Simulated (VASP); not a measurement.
Mg4O, 5 atoms in the cell. The cell holds a slab with vacuum, 5 atoms: a = 3.147 Å, b = 5.039 Å, c = 20.585 Å, α = 90.00°, β = 90.00°, γ = 90.00°. 

```yaml
Program: VASP 6.6.1
Task: single point
Functional: LDA
Potentials_or_basis: VASP PAW LDA potentials, release 64 (Mg, O)
Cutoff: 520 eV
k_mesh: 8 × 5 × 1
Occupations: gaussian, width 0.1 eV
Spin: no spin polarisation
Dipole_correction: yes
Further_INCAR_settings: ALGO = Normal; EDIFF = 1e-07; NBANDS = 15
```

Potentials or basis: VASP PAW LDA potentials, release 64 (Mg, O).

Run with:

```bash
$ cat potpaw_LDA.64/Mg/POTCAR potpaw_LDA.64/O/POTCAR > POTCAR
$ mpirun -np 1 vasp_std > vasp.out
```

Hardware: 1 thread of Intel(R) Xeon(R) Platinum 8488C (Sapphire Rapids) (shared host).

Estimate the wall time of this run.

Run time: 2.2 min on 1 thread of Intel(R) Xeon(R) Platinum 8488C (Sapphire Rapids), on a shared host, peak memory 0.33 GiB. Counts: scf iterations 31, k points 15.
